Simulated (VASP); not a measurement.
# BAs (F-43m) in VASP: notebook

Runs on BAs. Level: PBE+D3(BJ). Tasks: single point.

Everything below comes from runs of VASP 6.6.1. Logs are shortened: lines on timing, memory, paths and dates and some standing lists are left out, and cuts for length are marked.

## (1) The cell of the first run

Symmetry: F-43m, No. 216, cubic system. The conventional cell has a = 4.764 Å, b = 4.764 Å, c = 4.764 Å, α = 90.00°, β = 90.00°, γ = 90.00°. B (site symmetry -43m) has 4 As at 2.06 Å within 2.7 Å. Within 2.7 Å of As (site symmetry -43m) lie 4 B at 2.06 Å.

## (2) Single point, PBE+D3(BJ)

INCAR

```
SYSTEM = BAs
ALGO     = Normal         ! electronic algorithm
EDIFF    = 1E-6           ! SCF threshold, eV
ENCUT    = 500            ! plane-wave cutoff, eV
GGA      = PE             ! functional
GGA_COMPAT= .FALSE.      
ISIF     = 2              ! what is computed and relaxed
ISMEAR   = 0              ! smearing method
IVDW     = 12             ! dispersion correction
LASPH    = .TRUE.         ! aspherical terms in the spheres
LCHARG   = .TRUE.         ! write CHGCAR
LELF     = .TRUE.         ! ELF
LREAL    = .FALSE.        ! projectors in reciprocal space
LVHAR    = .TRUE.       
LWAVE    = .FALSE.        ! write WAVECAR
NBANDS   = 11             ! bands
NELM     = 120            ! most SCF steps
PREC     = Accurate       ! precision mode
SIGMA    = 0.02           ! smearing width, eV
```

KPOINTS

```
k-points
0
G
  10 10 10
  0 0 0
```

POSCAR

```
BAs
1.0
    0.0000000000      2.3820867756      2.3820867756
    2.3820867756      0.0000000000      2.3820867756
    2.3820867756      2.3820867756      0.0000000000
B As
1 1
Direct
    0.0000000000      0.0000000000      0.0000000000
    0.2500000000      0.2500000000      0.2500000000
```

Potentials or basis: VASP PAW PBE potentials, release 64 (B, As).

The run is started by

```bash
cat potpaw_PBE.64/B/POTCAR potpaw_PBE.64/As/POTCAR > POTCAR
mpirun -np 1 vasp_std > vasp.out
```

OUTCAR:

```text
SYSTEM = BAs
   EDIFF = 1E-6
   ENCUT = 500
   GGA = PE
   ISIF = 2
   ISMEAR = 0
   IVDW = 12
   LASPH = .TRUE.
   LREAL = .FALSE.
   NELM = 120
   PREC = Accurate
 IVDW          = 12

 ion  position               nearest neighbor table
   1  0.000  0.000  0.000-   2 2.06   2 2.06   2 2.06   2 2.06
   2  0.250  0.250  0.250-   1 2.06   1 2.06   1 2.06   1 2.06

  LATTYP: Found a face centered cubic cell.
 ALAT       =     4.7641735512

  Lattice vectors:

 A1 = (   0.0000000000,   2.3820867756,   2.3820867756)
 A2 = (   2.3820867756,   0.0000000000,   2.3820867756)
 A3 = (   2.3820867756,   2.3820867756,   0.0000000000)

Analysis of symmetry for initial positions (statically):
=====================================================================
 Subroutine PRICEL returns:
 Original cell was already a primitive cell.

 Routine SETGRP: Setting up the symmetry group for a
 face centered cubic supercell.

 Subroutine GETGRP returns: Found 24 space group operations
 (whereof 24 operations were pure point group operations)
 out of a pool of 48 trial point group operations.

The static configuration has the point symmetry T_d .

Analysis of symmetry for dynamics (positions and initial velocities):
=====================================================================
 Subroutine PRICEL returns:
 Original cell was already a primitive cell.

 Routine SETGRP: Setting up the symmetry group for a
 face centered cubic supercell.

 Subroutine GETGRP returns: Found 24 space group operations
 (whereof 24 operations were pure point group operations)
 out of a pool of 48 trial point group operations.

The dynamic configuration has the point symmetry T_d .

 Subroutine INISYM returns: Found 24 space group operations
 (whereof 24 operations are pure point group operations),
 and found     1 'primitive' translations

----------------------------------------------------------------------------------------

                                     Primitive cell

  volume of cell :      27.0335

  direct lattice vectors                    reciprocal lattice vectors
     0.000000000  2.382086776  2.382086776    -0.209899994  0.209899994  0.209899994
     2.382086776  0.000000000  2.382086776     0.209899994 -0.209899994  0.209899994
     2.382086776  2.382086776  0.000000000     0.209899994  0.209899994 -0.209899994

  length of vectors
     3.368779425  3.368779425  3.368779425     0.363557454  0.363557454  0.363557454

  position of ions in fractional coordinates (direct lattice)
     0.000000000  0.000000000  0.000000000
     0.250000000  0.250000000  0.250000000

  ion indices of the primitive-cell ions
   primitive index   ion index
                 1           1
                 2           2

----------------------------------------------------------------------------------------

 KPOINTS: k-points

Automatic generation of k-mesh.
 Grid dimensions read from file:
 generate k-points for:   10   10   10

 Generating k-lattice:

  Cartesian coordinates                     Fractional coordinates (reciprocal lattice)
    -0.020989999  0.020989999  0.020989999     0.100000000  0.000000000  0.000000000
     0.020989999 -0.020989999  0.020989999     0.000000000  0.100000000  0.000000000
     0.020989999  0.020989999 -0.020989999     0.000000000  0.000000000  0.100000000

  Length of vectors
     0.036355745  0.036355745  0.036355745

  Shift w.r.t. Gamma in fractional coordinates (k-lattice)
     0.000000000  0.000000000  0.000000000

 Subroutine IBZKPT returns following result:
 ===========================================

 Found     47 irreducible k-points:

 Following reciprocal coordinates:
            Coordinates               Weight
  0.000000  0.000000  0.000000      1.000000
  0.100000  0.000000  0.000000      8.000000
  0.200000  0.000000  0.000000      8.000000
  0.300000  0.000000  0.000000      8.000000
  0.400000  0.000000  0.000000      8.000000
  0.500000  0.000000  0.000000      4.000000
[... 16 lines left out ...]
  0.300000  0.300000  0.000000      6.000000
  0.400000  0.300000  0.000000     24.000000
 [... further k-points ...]
   k-points           NKPTS =     47   k-points in BZ     NKDIM =     47   number of bands    NBANDS=     11
   number of dos      NEDOS =    301   number of ions     NIONS =      2
   total plane-waves  NPLWV =  21952
   dimension x,y,z NGX =    28 NGY =   28 NGZ =   28
   dimension x,y,z NGXF=    56 NGYF=   56 NGZF=   56
   ions per type =               1   1
   NGX,Y,Z   is equivalent  to a cutoff of  13.82, 13.82, 13.82 a.u.
   NGXF,Y,Z  is equivalent  to a cutoff of  27.64, 27.64, 27.64 a.u.
 SYSTEM =  BAs
   PREC   = accura    normal or accurate (medium, high low for compatibility)
   ISTART =      0    job   : 0-new  1-cont  2-samecut
   ICHARG =      2    charge: 1-file 2-atom 10-const
   ISPIN  =      1    spin polarized calculation?
   LNONCOLLINEAR =      F non collinear calculations
   LSORBIT =      F    spin-orbit coupling
   LASPH  =      T    aspherical Exc in radial PAW
   ENCUT  =  500.0 eV  36.75 Ry    6.06 a.u.   6.14  6.14  6.14*2*pi/ulx,y,z
   NELM   =    120;   NELMIN=  2; NELMDL= -5     # of ELM steps
   EDIFF  = 0.1E-05   stopping-criterion for ELM
   LREAL  =      F    real-space projection
   EDIFFG = 0.1E-04   stopping-criterion for IOM
   NSW    =      0    number of steps for IOM
   IBRION =     -1    ionic relax: 0-MD 1-quasi-New 2-CG
   NFREE  =      0    steps in history (QN), initial steepest desc. (CG)
   ISIF   =      2    stress and relaxation
   ISYM   =      2    0-nonsym 1-usesym 2-fastsym
   POTIM  = 0.5000    time-step for ionic-motion
   TEBEG  =    0.0;   TEEND  =   0.0 temperature during run
   PSTRESS=    0.0 pullay stress
   NELECT =       8.0000    total number of electrons
   NUPDOWN=      -1.0000    fix difference up-down
   EMIN   =  10.00;   EMAX   =-10.00  energy-range for DOS
   EFERMI =   0.00;   METHOD = LEGACY
   ISMEAR =     0;   SIGMA  =   0.02  broadening in eV -4-tet -1-fermi 0-gaus
   EFERMI_NEDOS =   21; number of points for ismear=-14 and -15
   IALGO  =     38    algorithm
   IMIX   =      4    mixing-type and parameters
     AMIX     =   0.40;   BMIX     =  1.00
     AMIX_MAG =   1.60;   BMIX_MAG =  1.00
  volume/ion in A,a.u.               =      13.52        91.22
  Fermi-wavevector in a.u.,A,eV,Ry     =   1.090948  2.061592 16.193202  1.190167
  Thomas-Fermi vector in A             =   2.227183
   LORBIT       =      0    0 simple, 1 ext, 2 COOP (PROOUT), +10 PAW based schemes
   GGA     = PE    functional components
   LHFCALC =     F    Hartree Fock is set to
   AEXX    =    0.0000 exact exchange contribution
   IVDW    =    12    specifies the selected vdW correction
   LEPSILON=     F    determine dielectric tensor
   LRPA    =     F    only Hartree local field effects (RPA)
 non-spin polarized calculation
 Gauss-broadening in eV      SIGMA  =   0.02
  energy-cutoff  :      500.00
  volume of cell :       27.03
 maximum number of plane-waves:       701
 NGX is ok and might be reduce to    28

 number of electron       8.0000000 magnetization

 Free energy of the ion-electron system (eV)
  ---------------------------------------------------
  ext. energy  EPLUGINS =         0.00000000
  ---------------------------------------------------
  free energy    TOTEN  =       -11.40059232 eV

  energy without entropy =      -11.40059232  energy(sigma->0) =      -11.40059232

 E-fermi :   6.3213     XC(G=0): -10.6193

 val. band max:        6.2157152374   @ k =   0.0000   0.0000   0.0000
 cond. band min:       7.3827924829   @ k =   0.4000   0.4000   0.0000
 fundamental gap:      1.1670772455
 Fermi energy:         6.3212667407

 k-point     1 :       0.0000    0.0000    0.0000
  band No.  band energies     occupation
      1      -9.2595      2.00000
      2       6.2157      2.00000
      3       6.2157      2.00000
      4       6.2157      2.00000
      5       9.5023      0.00000
      6       9.5023      0.00000
      7       9.5023      0.00000
      8      11.0054      0.00000
      9      15.8378      0.00000
     10      19.1989      0.00000
     11      19.1989      0.00000

 k-point     2 :       0.1000    0.0000    0.0000
  band No.  band energies     occupation
      1      -9.0941      2.00000
      2       4.8154      2.00000
      3       5.9113      2.00000
      4       5.9113      2.00000
      5       9.6666      0.00000
      6       9.9032      0.00000
      7       9.9032      0.00000
      8      11.8593      0.00000
      9      16.4890      0.00000
     10      18.1213      0.00000
     11      18.1213      0.00000

 k-point     3 :       0.2000    0.0000    0.0000
  band No.  band energies     occupation
      1      -8.6060      2.00000
      2       2.4368      2.00000
      3       5.3319      2.00000
      4       5.3319      2.00000
      5       9.4644      0.00000
      6      10.6245      0.00000
      7      10.6245      0.00000
      8      13.4642      0.00000
      9      17.3979      0.00000
     10      17.3979      0.00000
     11      17.4885      0.00000
[... 267 lines left out ...]
 k-point    23 :       0.3000    0.3000    0.0000
  band No.  band energies     occupation
      1      -7.3282      2.00000
      2       0.9921      2.00000
      3       2.9991      2.00000
      4       2.9991      2.00000
      5       7.6058      0.00000
      6       9.8771      0.00000
      7      14.7203      0.00000
      8      14.7203      0.00000
      9      17.2876      0.00000
     10      21.3557      0.00000
     11      21.3752      0.00000

 k-point    24 :       0.4000    0.3000    0.0000
  band No.  band energies     occupation
      1      -6.5932      2.00000
      2      -0.2638      2.00000
      3       2.2056      2.00000
      4       2.7001      2.00000
      5       7.9076      0.00000
      6       9.6140      0.00000
      7      15.1092      0.00000
      8      15.3373      0.00000
      9      18.3397      0.00000
     10      22.1366      0.00000
     11      22.1400      0.00000

 [... further k-points ...]

------------------------ aborting loop because EDIFF is reached ----------------------------------------

 Edisp (eV)   -0.66514

 E8    (eV) :    -0.2644

  FORCE on cell =-STRESS in cart. coord.  units (eV):
  Direction    XX          YY          ZZ          XY          YZ          ZX
  --------------------------------------------------------------------------------------
  -------------------------------------------------------------------------------------
  Total       0.11590     0.11590     0.11590     0.00000     0.00000     0.00000
  in kB       6.86909     6.86909     6.86909     0.00000     0.00000     0.00000
  external pressure =        6.87 kB  Pullay stress =        0.00 kB

 VOLUME and BASIS-vectors are now :
 -----------------------------------------------------------------------------
  energy-cutoff  :      500.00
  volume of cell :       27.03
      direct lattice vectors                 reciprocal lattice vectors
     0.000000000  2.382086776  2.382086776    -0.209899994  0.209899994  0.209899994
     2.382086776  0.000000000  2.382086776     0.209899994 -0.209899994  0.209899994
     2.382086776  2.382086776  0.000000000     0.209899994  0.209899994 -0.209899994

 POSITION                                       TOTAL-FORCE (eV/Angst)
 -----------------------------------------------------------------------------------
      0.00000      0.00000      0.00000        -0.000000     -0.000000     -0.000000
      1.19104      1.19104      1.19104         0.000000      0.000000      0.000000
 -----------------------------------------------------------------------------------
    total drift:                               -0.000000     -0.000000     -0.000000

  FREE ENERGIE OF THE ION-ELECTRON SYSTEM (eV)
  ---------------------------------------------------
  free  energy   TOTEN  =       -12.0657337678 eV

  energy  without entropy=      -12.0657337678  energy(sigma->0) =      -12.06573377
```

Wall time 16 s (1 thread of Intel Xeon 8481C, shared host); peak memory 0.17 GiB.

What came out:

```
Free energy                : -12.0657 eV
Pressure                   : 0.7 GPa
Band gap on the k mesh     : 1.17 eV (least direct gap 3.29 eV)
Dispersion energy per atom : -0.333 eV
```

A k mesh can miss the band edges. PBE gaps usually lie below the measured ones, often by a third to a half.

## (3) Single point, PBE+D3(BJ) (13.11 Å³/atom)

This run uses another cell than the first one, of 13.11 Å³/atom.

INCAR

```
  ALGO = Normal
  EDIFF = 1E-6
  ENCUT = 500
  GGA = PE
  GGA_COMPAT = False
  ISIF = 2
  ISMEAR = 0
  IVDW = 12
  LASPH = True
  LCHARG = True
  LELF = True
  LREAL = False
  LVHAR = True
  LWAVE = False
  NBANDS = 11
  NELM = 120
  PREC = Accurate
  SIGMA = 0.02
```

KPOINTS

```
k-points
0
Gamma
  10 10 10
```

POSCAR

```
BAs
1.0
    0.0000000000      2.3580236479      2.3580236479
    2.3580236479      0.0000000000      2.3580236479
    2.3580236479      2.3580236479      0.0000000000
B As
1 1
Direct
    0.0000000000      0.0000000000      0.0000000000
    0.2500000000      0.2500000000      0.2500000000
```

Potentials or basis: VASP PAW PBE potentials, release 64 (B, As).

The run is started by

```bash
cat potpaw_PBE.64/B/POTCAR potpaw_PBE.64/As/POTCAR > POTCAR
mpirun -np 1 vasp_std > vasp.out
```

Wall time 9.8 s (1 thread of Intel Xeon 8481C, shared host); peak memory 0.15 GiB.

It converged, with:

```yaml
Free_energy: -12.0506 eV
Pressure: 5.3 GPa
Band_gap_on_the_k_mesh: 1.13 eV (least direct gap 3.33 eV)
Dispersion_energy_per_atom: -0.343 eV
```

Levels at points of the mesh, in eV from the valence-band top:
```csv
k point,band 2,band 3,band 4,band 5,band 6,band 7
"(0.00, 0.00, 0.00)",0.00,0.00,0.00,3.33,3.33,3.33
"(0.50, 0.00, 0.00)",-9.08,-1.89,-1.89,2.92,4.82,4.82
"(0.50, 0.50, 0.00)",-8.75,-4.24,-4.24,1.38,1.40,11.74
```

Caveat: the cell stands under pressure.

## (4) Single point, PBE+D3(BJ) (14.73 Å³/atom)

This run uses another cell than the first one, of 14.73 Å³/atom.

INCAR

```
PREC = Accurate ; ENCUT = 500
EDIFF = 1E-6 ; ISMEAR = 0
SIGMA = 0.02 ; LREAL = False
LASPH = True ; NELM = 120
ALGO = Normal ; ISIF = 2
LWAVE = False ; LCHARG = False
GGA = PE ; IVDW = 12
NBANDS = 11 ; GGA_COMPAT = False
```

KPOINTS

```
Automatic mesh
0
Gamma
  10 10 10
```

POSCAR

```
BAs
1.0
    0.0000000000      2.4515066599      2.4515066599
    2.4515066599      0.0000000000      2.4515066599
    2.4515066599      2.4515066599      0.0000000000
B As
1 1
Direct
    0.0000000000      0.0000000000      0.0000000000
    0.2500000000      0.2500000000      0.2500000000
```

The run is started by

```bash
cat potpaw_PBE.64/B/POTCAR potpaw_PBE.64/As/POTCAR > POTCAR
mpirun -np 1 vasp_std > vasp.out
```

It took 9.3 s on 1 thread of Intel Xeon 8481C, shared host; peak memory 0.17 GiB.

The run converged. Its results:

```yaml
Free_energy: -11.9928 eV
Pressure: -9.5 GPa
Band_gap_on_the_k_mesh: 1.25 eV (least direct gap 3.18 eV)
Dispersion_energy_per_atom: -0.305 eV
```

Levels at points of the mesh, in eV from the valence-band top:
```csv
k point,band 2,band 3,band 4,band 5,band 6,band 7
"(0.00, 0.00, 0.00)",0.00,0.00,0.00,3.18,3.18,3.18
"(0.50, 0.00, 0.00)",-8.24,-1.69,-1.69,2.25,4.69,4.69
"(0.50, 0.50, 0.00)",-8.11,-3.76,-3.76,1.51,1.52,10.63
```

Caveat: the cell stands under tension. A k mesh can miss the band edges.

## (5) Summary

```tsv
cell	gap on the mesh (eV)	pressure (GPa)
a = 3.369 Å, angles 60.0°, 2 atoms	1.17	0.7
a = 3.335 Å, angles 60.0°, 2 atoms	1.13	5.3
a = 3.467 Å, angles 60.0°, 2 atoms	1.25	-9.5
```

Alike in all rows: task single point; level PBE+D3(BJ); potentials or basis VASP PAW PBE potentials, release 64 (B, As); no spin polarisation; k mesh 10 × 10 × 10; cutoff (eV) 500; smearing gaussian 0.02 eV.

Caveats: the cell stands under pressure (at least some runs); the cell stands under tension (at least some runs).

Total energies depend on the potentials used, so only differences within one code and one set of settings carry meaning.
